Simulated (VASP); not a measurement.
Here is a VASP 6.6.1 calculation.

Contents of INCAR:

```
PREC = Accurate
ENCUT = 500
EDIFF = 1E-6
ISMEAR = 0
SIGMA = 0.01
LREAL = False
LASPH = True
NELM = 120
ALGO = Normal
ISIF = 2
LWAVE = False
LCHARG = False
GGA = CA
NBANDS = 16
GGA_COMPAT = False
```

Contents of KPOINTS:

```
Automatic mesh
0
Gamma
  8 8 8
```

Contents of POSCAR:

```
GaP
1.0
    0.0212232290      2.6899724376      2.6687492086
    2.6899724376      0.0212232290      2.6687492086
    2.7111956666      2.7111956666      0.0000000000
Ga P
1 1
Direct
    0.0011956240      0.0011956240     -0.0011956240
    0.2488043760      0.2488043760      0.2511956240
```

Potentials or basis: VASP PAW LDA potentials, release 64 (Ga_d, P).

Run with:

```bash
$ cat potpaw_LDA.64/Ga_d/POTCAR potpaw_LDA.64/P/POTCAR > POTCAR
$ mpirun -np 1 vasp_std > vasp.out
```

Question: What does it give for the band gap on the k mesh?

Answer: 1.24 eV (least direct gap 1.96 eV).

Question: Predict the pressure.

Answer: 1.4 GPa.

Stress tensor (GPa, compression positive):
```
 1.21 -1.13  0.00
-1.13  1.21  0.00
 0.00  0.00  1.81
```

A k mesh can miss the band edges.

The LDA single point behind this (2 atoms in its input) took 33 s of wall time on one MPI rank of Intel Xeon 8259CL. The host was shared with other jobs, which can slow a run.
